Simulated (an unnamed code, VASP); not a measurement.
SiC: VASP beside the unnamed code

```
Si C
1.0
     0.00000    2.17700    2.17700
     2.17700    0.00000    2.17700
     2.17700    2.17700    0.00000
Si C
1 1
Direct
  0.75000 0.75000 0.75000
  0.00000 0.00000 0.00000
```

Alike in both runs: task single point; functional LDA; k mesh 8 × 8 × 8; occupations gaussian, width 0.1 eV; no spin polarisation.

|  | VASP | unnamed code |
| --- | --- | --- |
| version | VASP 6.6.1 | unnamed code |
| potentials or method | VASP PAW LDA potentials, release 64 (Si, C), cutoff 520 eV | scalar-relativistic, plane waves, PAW |
| valence electrons in the cell | 8 | 8 |

```csv
,VASP,unnamed code,unnamed code less VASP
gap on the k mesh at the Fermi level (eV),1.30,1.31,+0.013
least direct gap on the mesh (eV),4.50,4.52,+0.017
pressure (GPa),-3.4,-3.8,-0.41
```

LDA's correlation is that of Perdew and Zunger in VASP and of Perdew and Wang (1992) in the unnamed code.

Run times:

- unnamed code: 0.72 s of wall time on 2 threads of an Intel Xeon Platinum 8259CL (Skylake/Cascade Lake), started by `dft run input.yaml --threads 2 --pin off --max-ram 6144MiB --backend cpu --events-out ev --progress --plain --runs-dir out`.

Each time is that of a single run on a shared host, so it is rough. A run may also have computed things that aren't shown. The unnamed code was a development build. These times show the scale of the cost.
